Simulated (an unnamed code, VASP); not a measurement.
**Two plane-wave programs on MgO**

INCAR

```
ALGO     = Normal         # electronic algorithm
EDIFF    = 1E-6           # SCF threshold, eV
ENCUT    = 600            # plane-wave cutoff, eV
GGA_COMPAT= F            
ISIF     = 2              # what is computed and relaxed
ISMEAR   = 0              # smearing method
LASPH    = T              # aspherical terms in the spheres
LCHARG   = F              # write CHGCAR
LREAL    = F              # projectors in reciprocal space
LWAVE    = F              # write WAVECAR
NBANDS   = 11             # bands
NELM     = 120            # most SCF steps
PREC     = Accurate       # precision mode
SIGMA    = 0.02           # smearing width, eV
```

File KPOINTS:

```
k-points
0
Gamma
  10 10 10
```

The input POSCAR:

```
MgO
1.0
    0.0000000000      2.1409717617      2.1409717617
    2.1409717617      0.0000000000      2.1409717617
    2.1409717617      2.1409717617      0.0000000000
Mg O
1 1
Direct
    0.0000000000      0.0000000000      0.0000000000
    0.5000000000      0.5000000000      0.5000000000
```

Input for the unnamed code:

```yaml
crystal:
  lattice:
    - [0.0, 2.1409717617, 2.1409717617]
    - [2.1409717617, 0.0, 2.1409717617]
    - [2.1409717617, 2.1409717617, 0.0]
  atoms:
    - { symbol: Mg, position: [0.0, 0.0, 0.0] }
    - { symbol: O, position: [0.5, 0.5, 0.5] }
basis:
  ecutwfc: 420
kpoints:
  mp_grid: { grid: [10, 10, 10] }
hamiltonian:
  xc: lda
  pseudopotentials: { kind: paw, paw: { folder: soft_1 } }
scf:
  occupations: { method: gaussian, width: 0.02 }
output:
  forces: true
  stress: true
  eigenvalues: true
```

Alike in both runs: task single point; functional LDA; k mesh 10 × 10 × 10; occupations gaussian, width 0.02 eV; no spin polarisation.

|  | VASP | unnamed code |
| --- | --- | --- |
| version | VASP 6.6.1 | unnamed code |
| potentials or method | VASP PAW LDA potentials, release 64 (Mg, O), cutoff 600 eV | scalar-relativistic, plane waves, PAW |
| valence electrons in the cell | 8 | 16 |

```tsv
	VASP	unnamed code	unnamed code less VASP
gap on the k mesh at the Fermi level (eV)	4.19	4.20	+0.006
least direct gap on the mesh (eV)	4.19	4.20	+0.006
pressure (GPa)	-14.5	-12.4	+2.03
```

LDA's correlation is that of Perdew and Zunger in VASP and of Perdew and Wang (1992) in the unnamed code. VASP's potentials hold 8 valence electrons a cell and the unnamed code's 16, so a difference there can come from the potentials and not from the codes.

Run times:

- unnamed code: 0.22 s of wall time on 4 threads of an Intel Xeon 6975P-C (Granite Rapids), started by `dft run input.yaml --threads 4 --pin off --max-ram 10240MiB --backend cpu --events-out ev --progress --plain --runs-dir out`.

Each time is that of a single run on a shared host, so it is rough. A run may also have computed things that aren't shown. The unnamed code was a development build. These times show the scale of the cost.
